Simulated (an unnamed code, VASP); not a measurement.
## Mn2Sn: VASP beside the unnamed code

Contents of INCAR:

```
SYSTEM = Mn2Sn
ALGO = Normal
EDIFF = 1E-7
EDIFFG = -0.01
ENCUT = 600
GGA = PE
IBRION = 2
ISIF = 3
ISMEAR = 0
ISPIN = 2
KPAR = 4
LASPH = .TRUE.
LCHARG = .FALSE.
LMAXMIX = 4
LORBIT = 11
LREAL = .FALSE.
LWAVE = .FALSE.
MAGMOM = 3.52 -3.24 0
NELM = 150
NSW = 100
PREC = Accurate
SIGMA = 0.1
```

KPOINTS

```
k-points
0
G
  14 14 14
  0 0 0
```

The input POSCAR:

```
Mn2Sn
1.0
    0.0000000000      3.0207235738      3.0207235738
    3.0207235738      0.0000000000      3.0207235738
    3.0207235738      3.0207235738      0.0000000000
Mn Sn
2 1
Direct
    0.5000000000      0.5000000000      0.5000000000
    0.2500000000      0.2500000000      0.2500000000
    0.0000000000      0.0000000000      0.0000000000
```

Input for the unnamed code:

```yaml
crystal:
  lattice:
    - [0.0, 3.0207235738, 3.0207235738]
    - [3.0207235738, 0.0, 3.0207235738]
    - [3.0207235738, 3.0207235738, 0.0]
  atoms:
    - { symbol: Mn, position: [0.5, 0.5, 0.5], spin: 3.52 }
    - { symbol: Mn, position: [0.25, 0.25, 0.25], spin: -3.24 }
    - { symbol: Sn, position: [0.0, 0.0, 0.0] }
basis:
  ecutwfc: 420
kpoints:
  mp_grid: { grid: [14, 14, 14] }
hamiltonian:
  xc: pbe
scf:
  occupations: { method: gaussian, width: 0.1 }
output:
  forces: true
  stress: true
  eigenvalues: true
  populations: true
magnetization:
  spin_polarized: true
relax:
  adjacent_minimum: "off"
  f_tol: 0.01
  max_steps: 80
  cell: { stress_tol: 0.05 }
```

Alike in both runs: task relaxation of cell and atoms; functional PBE; k mesh 14 × 14 × 14; occupations gaussian, width 0.1 eV; collinear spin.

```csv
,VASP,unnamed code
version,VASP 6.6.1,unnamed code
potentials or method,"VASP PAW PBE potentials, release 64 (Mn_pv, Sn_d)","scalar-relativistic, plane waves, PAW"
plane-wave cutoff (eV),600,420
valence electrons in the cell,40,44
```

The unnamed code gave:

* gap on the k mesh at the Fermi level, each at its own relaxed structure (eV): none
* net moment per atom (μB): 0.06
* size of the moment on the site where the two differ most (μB): 3.22
* relaxed volume (Å³/atom): 18.41
* relaxed length of the cell vector where the two differ most in proportion (Å): 4.274

Task: Estimate VASP's values.

Result: gap on the k mesh at the Fermi level, each at its own relaxed structure (eV): none; net moment per atom (μB): 0.06; size of the moment on the site where the two differ most (μB): 3.28; relaxed volume (Å³/atom): 18.45; relaxed length of the cell vector where the two differ most in proportion (Å): 4.278.

Site moments also hang on the region over which each program counts them. A gap of «none» marks a metal or a gap that the smearing closes. VASP's potentials hold 40 valence electrons a cell and the unnamed code's 44, so a difference there can come from the potentials and not from the codes.

Run times:

- unnamed code: 149 s of wall time on 1 thread of an Arm Neoverse V1, started by `dft run input.yaml --threads 1 --pin off --max-ram 2560MiB --backend cpu --events-out ev --progress --plain --runs-dir out`.

Each time is that of a single run on a host shared with other jobs, which can slow it. The unnamed code's time covers its whole relaxation, of 3 steps. The unnamed code was a development build. These times show the scale of the cost.
